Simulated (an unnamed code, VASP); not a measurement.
## Two plane-wave programs on GdO

INCAR

```
PREC     = Accurate       # precision mode
ENCUT    = 520            # plane-wave cutoff, eV
EDIFF    = 1E-8           # SCF threshold, eV
ISMEAR   = -1             # smearing method
SIGMA    = 0.08           # smearing width, eV
LREAL    = F              # projectors in reciprocal space
LASPH    = T              # aspherical terms in the spheres
NELM     = 150            # most SCF steps
ALGO     = Normal         # electronic algorithm
ISIF     = 2              # what is computed and relaxed
LWAVE    = F              # write WAVECAR
LCHARG   = F              # write CHGCAR
ISPIN    = 2              # spin polarisation
MAGMOM   = 7 0            # initial moments
LORBIT   = 11             # projections on sites
LMAXMIX  = 6              # l up to which the mixer works
GGA      = CA             # functional
LEFG     = T            
NBANDS   = 23             # bands
```

The input KPOINTS:

```
regular mesh
0
Gamma
  13 13 13
```

The input POSCAR:

```
GdO
1.0
    0.0000000000      2.6961340000      2.6961340000
    2.6961340000      0.0000000000      2.6961340000
    2.6961340000      2.6961340000      0.0000000000
Gd O
1 1
Direct
    0.0000000000      0.0000000000      0.0000000000
    0.7500000000      0.7500000000      0.7500000000
```

Input for the unnamed code:

```yaml
crystal:
  lattice:
    - [0.0, 2.696134, 2.696134]
    - [2.696134, 0.0, 2.696134]
    - [2.696134, 2.696134, 0.0]
  atoms:
    - { symbol: Gd, position: [0.0, 0.0, 0.0], spin: 7.0 }
    - { symbol: O, position: [0.75, 0.75, 0.75] }
magnetization:
  spin_polarized: true
kpoints:
  mp_grid: { grid: [13, 13, 13] }
  band_path:
    path:
      - [0.0, 0.0, 0.0]
      - [-0.5, -0.5, 0.0]
      - [-0.375, -0.375, 0.25]
      - [-0.375, 0.0, 0.375]
      - [0.0, 0.0, 0.0]
      - [0.0, 0.0, 0.5]
      - [-0.5, -0.25, 0.25]
      - [-0.5, -0.5, 0.0]
    npoints: 5
scf:
  occupations: { method: fermi_dirac, width: 0.08 }
hamiltonian:
  xc: lda
  pseudopotentials: { kind: paw }
output:
  forces: true
  stress: true
  eigenvalues: true
  efg: { contact_densities: true }
```

Alike in both runs: task electric field gradients; functional LDA; k mesh 13 × 13 × 13; occupations fermi-dirac, width 0.08 eV; collinear spin.

```csv
,VASP,unnamed code
version,VASP 6.6.1,unnamed code
potentials or method,"VASP PAW PBE potentials, release 64 (Gd, O)","PAW with the unnamed code's default frozen-core files, scalar-relativistic"
plane-wave cutoff (eV),520,420
valence electrons in the cell,24,24
```

|  | VASP | unnamed code | unnamed code less VASP |
| --- | --- | --- | --- |
| pressure (GPa) | -7.0 | -7.3 | -0.31 |
| net moment per atom (μB) | 3.44 | 3.53 | +0.087 |
| size of the moment on the site where the two differ most (μB) | 6.65 | 6.68 | +0.032 |

VASP's potentials were made for PBE, not for LDA. LDA's correlation is that of Perdew and Zunger in VASP and of Perdew and Wang (1992) in the unnamed code. Site moments also hang on the region over which each program counts them.

Spin-orbit coupling is off throughout.
